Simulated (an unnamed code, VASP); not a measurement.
One calculation of Ge, two programs

```
CELL_PARAMETERS angstrom
3.89500 0.00000 0.00000
-1.94750 3.37317 0.00000
0.00000 0.00000 28.00000
ATOMIC_POSITIONS crystal
Ge 0.33333 0.66667 0.50766
Ge 0.66667 0.33333 0.49234
```

Alike in both runs: task single point; functional LDA; k mesh 12 × 12 × 1; occupations gaussian, width 0.1 eV; no spin polarisation.

```csv
,VASP,unnamed code
version,VASP 6.6.1,unnamed code
potentials or method,"VASP PAW LDA potentials, release 64 (Ge_d), cutoff 520 eV","scalar-relativistic, plane waves, PAW"
valence electrons in the cell,28,28
```

```csv
,VASP,unnamed code,unnamed code less VASP
gap on the k mesh at the Fermi level (eV),none,none,-
rms of the force components (eV/Å),0.334,0.333,-0.0009
```

LDA's correlation is that of Perdew and Zunger in VASP and of Perdew and Wang (1992) in the unnamed code. Atom by atom the forces differ by 0.001 eV/Å (rms over components). A gap of «none» marks a metal or a gap that the smearing closes.

Cost of the runs:

|  | VASP | unnamed code |
| --- | --- | --- |
| wall time | not given | 5.8 s |
| run on | 1 core | 1 thread |
| processor | Intel Xeon 6975P-C | Arm Neoverse V2 |
| launch command | `mpirun -np 1 vasp_std > vasp.out` | `dft run input.yaml --threads 1 --pin off --max-ram 3072MiB --backend cpu --events-out ev --progress --plain --runs-dir out` |

Each run was timed once on a host shared with other jobs, which can slow it. A time includes anything else that the run computed. The unnamed code was a development build. These times show the scale of the cost.
